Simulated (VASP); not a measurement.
# Nb2PdSe5 (P1) in VASP: single point with PBE

Aim: the single point of Nb2PdSe5 with PBE.

Everything below comes from runs of VASP 6.6.1. Logs are shortened: lines on timing, memory, paths and dates and some standing lists are left out, and cuts for length are marked.

### 1 The cell of the first run

The typed cell holds 8 atoms: a = 6.919 Å, b = 6.557 Å, c = 7.148 Å, α = 91.46°, β = 88.48°, γ = 118.37°.

### 2 Single point, PBE

Input file INCAR:

```
  PREC = Accurate
  ENCUT = 520
  EDIFF = 1E-6
  ISMEAR = 0
  SIGMA = 0.1
  LREAL = False
  LASPH = True
  NELM = 100
  ALGO = Normal
  ISIF = 2
  LWAVE = False
  LCHARG = True
  GGA = PE
  LELF = True
  LVHAR = True
  NBANDS = 43
```

Input file KPOINTS:

```
Automatic mesh
0
Gamma
  3 3 2
```

Input file POSCAR:

```
Nb2PdSe5
1.0
    6.9153741647      0.2031881377      0.0944961558
   -3.2827491702      5.6750031696     -0.0875779278
    0.0935720393     -0.0464888150      7.1472826795
Nb Pd Se
2 1 5
Direct
    0.2833853594      0.6687806658      0.7536650896
    0.7189820028      0.3832494197      0.7504695415
    0.0038773912     -0.1189054893      0.8123157121
    0.3096916601      0.6925029215      0.4357292637
    0.6819750516      0.3656961648      0.4339238097
    0.3834379053      1.0545888618      0.9116208178
    0.0002230205      0.2827729795      0.8761974834
    0.6184276089      0.6713144761      0.9027984122
```

Potentials or basis: VASP PAW PBE potentials, release 64 (Nb_sv, Pd, Se).

Run with:

```sh
$ cat potpaw_PBE.64/Nb_sv/POTCAR potpaw_PBE.64/Pd/POTCAR potpaw_PBE.64/Se/POTCAR > POTCAR
$ mpirun -np 1 vasp_std > vasp.out
```

OUTCAR:

```text
PREC = Accurate
   ENCUT = 520
   EDIFF = 1E-6
   ISMEAR = 0
   LREAL = False
   LASPH = True
   NELM = 100
   ISIF = 2
   GGA = PE

 ion  position               nearest neighbor table
   1  0.283  0.669  0.754-   4 2.28   7 2.51   6 2.53   8 2.57   3 2.89
   2  0.719  0.383  0.750-   5 2.28   8 2.52   7 2.52   6 2.57   3 2.93
   3  0.004  0.881  0.812-   8 2.43   6 2.43   7 2.67   1 2.89   2 2.93
   4  0.310  0.693  0.436-   1 2.28
   5  0.682  0.366  0.434-   2 2.28
   6  0.383  0.055  0.912-   3 2.43   1 2.53   2 2.57
   7  0.000  0.283  0.876-   1 2.51   2 2.52   3 2.67
   8  0.618  0.671  0.903-   3 2.43   2 2.52   1 2.57

  LATTYP: Found a triclinic cell.
 ALAT       =     6.9190038864
 B/A-ratio  =     0.9987096043
 C/A-ratio  =     1.0331033872
 COS(alpha) =     0.0023502772
 COS(beta)  =     0.0265487364
 COS(gamma) =     0.5504189727

  Lattice vectors:

 A1 = (   6.9153741647,   0.2031881377,   0.0944961558)
 A2 = (   3.6326249945,   5.8781913073,   0.0069182280)
 A3 = (   0.0935720393,  -0.0464888150,   7.1472826795)

Analysis of symmetry for initial positions (statically):
=====================================================================
 Subroutine PRICEL returns:
 Original cell was already a primitive cell.

 Routine SETGRP: Setting up the symmetry group for a
 triclinic supercell.

 Subroutine GETGRP returns: Found  1 space group operations
 (whereof  1 operations were pure point group operations)
 out of a pool of  2 trial point group operations.

The static configuration has the point symmetry C_1 .

Analysis of symmetry for dynamics (positions and initial velocities):
=====================================================================
 Subroutine PRICEL returns:
 Original cell was already a primitive cell.

 Routine SETGRP: Setting up the symmetry group for a
 triclinic supercell.

 Subroutine GETGRP returns: Found  1 space group operations
 (whereof  1 operations were pure point group operations)
 out of a pool of  2 trial point group operations.

The dynamic configuration has the point symmetry C_1 .

 Subroutine INISYM returns: Found  1 space group operations
 (whereof  1 operations are pure point group operations),
 and found     1 'primitive' translations

----------------------------------------------------------------------------------------

                                     Primitive cell

  volume of cell :     285.1952

  direct lattice vectors                    reciprocal lattice vectors
     6.915374165  0.203188138  0.094496156     0.142207074  0.082240298 -0.001326847
    -3.282749170  5.675003170 -0.087577928    -0.005107505  0.173275305  0.001193920
     0.093572039 -0.046488815  7.147282679    -0.001942742  0.001035876  0.139945485

  length of vectors
     6.919003886  6.556658675  7.148046351     0.164280489  0.173354675  0.139962803

  position of ions in fractional coordinates (direct lattice)
     0.283385359  0.668780666  0.753665090
     0.718982003  0.383249420  0.750469542
     0.003877391  0.881094511  0.812315712
     0.309691660  0.692502922  0.435729264
     0.681975052  0.365696165  0.433923810
     0.383437905  0.054588862  0.911620818
     0.000223021  0.282772980  0.876197483
     0.618427609  0.671314476  0.902798412

  ion indices of the primitive-cell ions
   primitive index   ion index
                 1           1
                 2           2
                 3           3
                 4           4
                 5           5
                 6           6
                 7           7
                 8           8

----------------------------------------------------------------------------------------

 KPOINTS: Automatic mesh

Automatic generation of k-mesh.
 Grid dimensions read from file:
 generate k-points for:    3    3    2

 Generating k-lattice:

  Cartesian coordinates                     Fractional coordinates (reciprocal lattice)
     0.047402358  0.027413433 -0.000442282     0.333333333 -0.000000000  0.000000000
    -0.001702502  0.057758435  0.000397973     0.000000000  0.333333333  0.000000000
    -0.000971371  0.000517938  0.069972743     0.000000000  0.000000000  0.500000000

  Length of vectors
     0.054760163  0.057784892  0.069981401

  Shift w.r.t. Gamma in fractional coordinates (k-lattice)
     0.000000000  0.000000000  0.000000000

 Subroutine IBZKPT returns following result:
 ===========================================

 Found     10 irreducible k-points:

 Following reciprocal coordinates:
            Coordinates               Weight
  0.000000  0.000000  0.000000      1.000000
  0.333333 -0.000000  0.000000      2.000000
 -0.000000  0.333333 -0.000000      2.000000
  0.333333  0.333333 -0.000000      2.000000
 -0.333333  0.333333  0.000000      2.000000
 -0.000000  0.000000  0.500000      1.000000
  0.333333  0.000000  0.500000      2.000000
 -0.000000  0.333333  0.500000      2.000000
  0.333333  0.333333  0.500000      2.000000
 -0.333333  0.333333  0.500000      2.000000
   k-points           NKPTS =     10   k-points in BZ     NKDIM =     10   number of bands    NBANDS=     43
   number of dos      NEDOS =    301   number of ions     NIONS =      8
   total plane-waves  NPLWV = 145800
   dimension x,y,z NGX =    54 NGY =   50 NGZ =   54
   dimension x,y,z NGXF=   108 NGYF=  100 NGZF=  108
   ions per type =               2   1   5
   NGX,Y,Z   is equivalent  to a cutoff of  12.97, 12.68, 12.56 a.u.
   NGXF,Y,Z  is equivalent  to a cutoff of  25.95, 25.36, 25.12 a.u.
 SYSTEM =  unknown system
   PREC   = accura    normal or accurate (medium, high low for compatibility)
   ISTART =      0    job   : 0-new  1-cont  2-samecut
   ICHARG =      2    charge: 1-file 2-atom 10-const
   ISPIN  =      1    spin polarized calculation?
   LNONCOLLINEAR =      F non collinear calculations
   LSORBIT =      F    spin-orbit coupling
   LASPH  =      T    aspherical Exc in radial PAW
   ENCUT  =  520.0 eV  38.22 Ry    6.18 a.u.  12.86 12.19 13.29*2*pi/ulx,y,z
   NELM   =    100;   NELMIN=  2; NELMDL= -5     # of ELM steps
   EDIFF  = 0.1E-05   stopping-criterion for ELM
   LREAL  =      F    real-space projection
   EDIFFG = 0.1E-04   stopping-criterion for IOM
   NSW    =      0    number of steps for IOM
   IBRION =     -1    ionic relax: 0-MD 1-quasi-New 2-CG
   NFREE  =      0    steps in history (QN), initial steepest desc. (CG)
   ISIF   =      2    stress and relaxation
   ISYM   =      2    0-nonsym 1-usesym 2-fastsym
   POTIM  = 0.5000    time-step for ionic-motion
   TEBEG  =    0.0;   TEEND  =   0.0 temperature during run
   PSTRESS=    0.0 pullay stress
   NELECT =      66.0000    total number of electrons
   NUPDOWN=      -1.0000    fix difference up-down
   EMIN   =  10.00;   EMAX   =-10.00  energy-range for DOS
   EFERMI =   0.00;   METHOD = LEGACY
   ISMEAR =     0;   SIGMA  =   0.10  broadening in eV -4-tet -1-fermi 0-gaus
   EFERMI_NEDOS =   21; number of points for ismear=-14 and -15
   IALGO  =     38    algorithm
   IMIX   =      4    mixing-type and parameters
     AMIX     =   0.40;   BMIX     =  1.00
     AMIX_MAG =   1.60;   BMIX_MAG =  1.00
  volume/ion in A,a.u.               =      35.65       240.57
  Fermi-wavevector in a.u.,A,eV,Ry     =   1.005099  1.899361 13.744924  1.010223
  Thomas-Fermi vector in A             =   2.137757
   LORBIT       =      0    0 simple, 1 ext, 2 COOP (PROOUT), +10 PAW based schemes
   GGA     = PE    functional components
   LHFCALC =     F    Hartree Fock is set to
   AEXX    =    0.0000 exact exchange contribution
   IVDW    =     0    specifies the selected vdW correction
   LEPSILON=     F    determine dielectric tensor
   LRPA    =     F    only Hartree local field effects (RPA)
 non-spin polarized calculation
 Gauss-broadening in eV      SIGMA  =   0.10
  energy-cutoff  :      520.00
  volume of cell :      285.20
 maximum number of plane-waves:      7699
 NGX is ok and might be reduce to    54

 number of electron      66.0000001 magnetization

 Free energy of the ion-electron system (eV)
  ---------------------------------------------------
  ext. energy  EPLUGINS =         0.00000000
  ---------------------------------------------------
  free energy    TOTEN  =       -46.40073906 eV

  energy without entropy =      -46.40073905  energy(sigma->0) =      -46.40073905

 E-fermi :   1.1216     XC(G=0):  -7.5852

 val. band max:        0.7264096358   @ k =   0.3333   0.0000   0.5000
 cond. band min:       1.5168320198   @ k =   0.3333   0.3333  -0.0000
 fundamental gap:      0.7904223840
 Fermi energy:         1.1216409396

 k-point     1 :       0.0000    0.0000    0.0000
  band No.  band energies     occupation
      1     -54.1568      2.00000
      2     -54.1499      2.00000
      3     -30.3092      2.00000
      4     -30.2801      2.00000
      5     -30.2589      2.00000
      6     -30.2294      2.00000
[... 35 lines left out ...]
     42       4.4195      0.00000
     43       4.8028      0.00000

 k-point     2 :       0.3333   -0.0000    0.0000
  band No.  band energies     occupation
      1     -54.1563      2.00000
      2     -54.1504      2.00000
      3     -30.3077      2.00000
      4     -30.2738      2.00000
      5     -30.2598      2.00000
      6     -30.2331      2.00000
[... 35 lines left out ...]
     42       4.1511      0.00000
     43       4.9060      0.00000

 k-point     3 :      -0.0000    0.3333   -0.0000
  band No.  band energies     occupation
      1     -54.1565      2.00000
      2     -54.1501      2.00000
      3     -30.3085      2.00000
      4     -30.2768      2.00000
      5     -30.2599      2.00000
      6     -30.2299      2.00000
[... 275 lines left out ...]
      6     -30.2325      2.00000
[... 35 lines left out ...]
     42       4.3850      0.00000
     43       4.8637      0.00000

 k-point    10 :      -0.3333    0.3333    0.5000
  band No.  band energies     occupation
      1     -54.1566      2.00000
      2     -54.1501      2.00000
      3     -30.3086      2.00000
      4     -30.2774      2.00000
      5     -30.2589      2.00000
      6     -30.2319      2.00000
[... 35 lines left out ...]
     42       4.3546      0.00000
     43       4.7636      0.00000

------------------------ aborting loop because EDIFF is reached ----------------------------------------

  FORCE on cell =-STRESS in cart. coord.  units (eV):
  Direction    XX          YY          ZZ          XY          YZ          ZX
  --------------------------------------------------------------------------------------
  -------------------------------------------------------------------------------------
  Total        0.0158930      0.0119702     -0.0736758      0.0137354     -0.0038203     -0.0018477
  in kB        0.0892839      0.0672465     -0.4138980      0.0771632     -0.0214616     -0.0103799
  external PRESSURE =      -0.0857892 kB  Pullay stress =       0.0000000 kB

 VOLUME and BASIS-vectors are now :
 -----------------------------------------------------------------------------
  energy-cutoff  :      520.00
  volume of cell :      285.20
      direct lattice vectors                 reciprocal lattice vectors
     6.915374165  0.203188138  0.094496156     0.142207074  0.082240298 -0.001326847
    -3.282749170  5.675003170 -0.087577928    -0.005107505  0.173275305  0.001193920
     0.093572039 -0.046488815  7.147282679    -0.001942742  0.001035876  0.139945485

 POSITION                                       TOTAL-FORCE (eV/Angst)
 -----------------------------------------------------------------------------------
     -0.16520      3.81788      5.35487         0.014835      0.009600     -0.003481
      3.78414      2.28614      5.39819        -0.010141     -0.006339     -0.006829
     -2.78959      4.96324      5.72905         0.001390     -0.002072      0.005334
     -0.09091      3.97263      3.08290        -0.001041     -0.001380      0.010409
      3.55623      2.19372      3.13379         0.001574      0.004122      0.012154
      2.55772      0.34532      6.54706         0.005418      0.006919     -0.010595
     -0.84474      1.56405      6.23769         0.005426     -0.013890      0.000769
      2.15738      3.89340      6.45220        -0.017460      0.003040     -0.007760
 -----------------------------------------------------------------------------------
    total drift:                               -0.000862      0.000613      0.000394

  FREE ENERGIE OF THE ION-ELECTRON SYSTEM (eV)
  ---------------------------------------------------
  free  energy   TOTEN  =       -46.4007390557 eV

  energy  without entropy=      -46.4007390536  energy(sigma->0) =      -46.40073905
```

Run time: 9.8 min. Hardware: 1 thread of Intel Xeon 8259CL, shared host; peak memory 0.43 GiB.

Results:

- Free energy: -46.4007 eV
- Pressure: 0.0 GPa
- Largest force: 0.019 eV/Å
- Band gap on the k mesh: 0.79 eV (least direct gap 0.90 eV)

Forces on the atoms (eV/Å):
```
Nb   0.015  0.010 -0.003
Nb  -0.010 -0.006 -0.007
Pd   0.001 -0.002  0.005
Se  -0.001 -0.001  0.010
Se   0.002  0.004  0.012
Se   0.005  0.007 -0.011
Se   0.005 -0.014  0.001
Se  -0.017  0.003 -0.008
```

Caveat: the k points lie up to 0.44 Å⁻¹ apart.
